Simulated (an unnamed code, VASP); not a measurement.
**One calculation of CaO, two programs**

```
CELL_PARAMETERS angstrom
-0.05051 2.39500 2.39500
2.39500 -0.05051 2.39500
2.39500 2.39500 -0.05051
ATOMIC_POSITIONS crystal
Ca 0.00000 0.00000 0.00000
O 0.50000 0.50000 0.50000
```

Change from the starting cell: epitaxial_111 strain +2.0%.

Alike in both runs: task single point; functional HSE06; k mesh 6 × 6 × 6; no spin polarisation.

|  | VASP | unnamed code |
| --- | --- | --- |
| version | VASP 6.6.1 | unnamed code |
| potentials or method | VASP PAW PBE potentials, release 64 (Ca_sv, O) | plane waves, PAW |
| plane-wave cutoff (eV) | 520 | 420 |
| occupations | gaussian, width 0.01 eV | fixed |
| valence electrons in the cell | 16 | 16 |

|  | VASP | unnamed code | unnamed code less VASP |
| --- | --- | --- | --- |
| gap on the k mesh at the Fermi level (eV) | 5.22 | 5.24 | +0.016 |
| pressure (GPa) | -2.2 | -2.9 | -0.65 |
| traceless stress, the component that is largest in VASP (GPa) | 1.58 | 1.59 | +0.012 |

The unnamed code's warnings: stress exchange threshold loose, stress scf threshold loose.

Run times:

- unnamed code: 23 s of wall time on 1 NVIDIA H100 GPU, with 2 threads of an AMD EPYC 7R13 (Zen 3).

Each time is that of a single run on a shared host, so it is rough. A run may also have computed things that aren't shown. The unnamed code was a development build. These times show the scale of the cost.
